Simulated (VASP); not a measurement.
Wanted: the native input for a VASP 6.6.1 run.

* Task: single point
* Functional: PBE
* Dispersion: D3(BJ)
* Potentials or basis: VASP PAW PBE potentials, release 64 (Al)
* Cutoff: 520 eV
* k mesh: 18 × 18 × 4
* Occupations: gaussian, width 0.15 eV
* Spin: no spin polarisation
* Dipole correction: no
* Further INCAR settings: ALGO = Normal; EDIFF = 1e-06; NBANDS = 14

The structure of Al lies in POSCAR:

```
Al
1.0
    2.9326000000      0.0000000000      0.0000000000
   -1.4663000000      2.5397060991      0.0000000000
    0.0000000000      0.0000000000     10.4387000000
Al
4
Direct
    0.0000000000      0.0000000000      0.0000000000
    0.3333333333      0.6666666667      0.2500000000
    0.0000000000      0.0000000000      0.5000000000
    0.6666666667      0.3333333333      0.7500000000
```

This isn't the form of Al at room conditions, which is fcc.

The input as run:

INCAR

```
PREC = Accurate
ENCUT = 520
EDIFF = 1E-6
ISMEAR = 0
SIGMA = 0.15
LREAL = F
LASPH = T
NELM = 100
ALGO = Normal
ISIF = 2
LWAVE = F
LCHARG = F
GGA = PE
IVDW = 12
NBANDS = 14
```

KPOINTS

```
Automatic mesh
0
Gamma
  18 18 4
```

Potentials or basis: VASP PAW PBE potentials, release 64 (Al).

Run with:

```console
$ cat potpaw_PBE.64/Al/POTCAR > POTCAR
$ mpirun -np 1 vasp_std > vasp.out
```

Results of the run:

```
Pressure                   : -10.4 GPa
Band gap on the k mesh     : zero (bands 6 and 7 overlap by 4.02 eV)
Dispersion energy per atom : -0.284 eV
```

Caveat: the cell stands under tension.

Wall time 79 s on 1 thread of Intel(R) Xeon(R) Platinum 8259CL CPU @ 2.50GHz (Skylake/Cascade Lake) (shared host), peak memory 0.25 GiB.
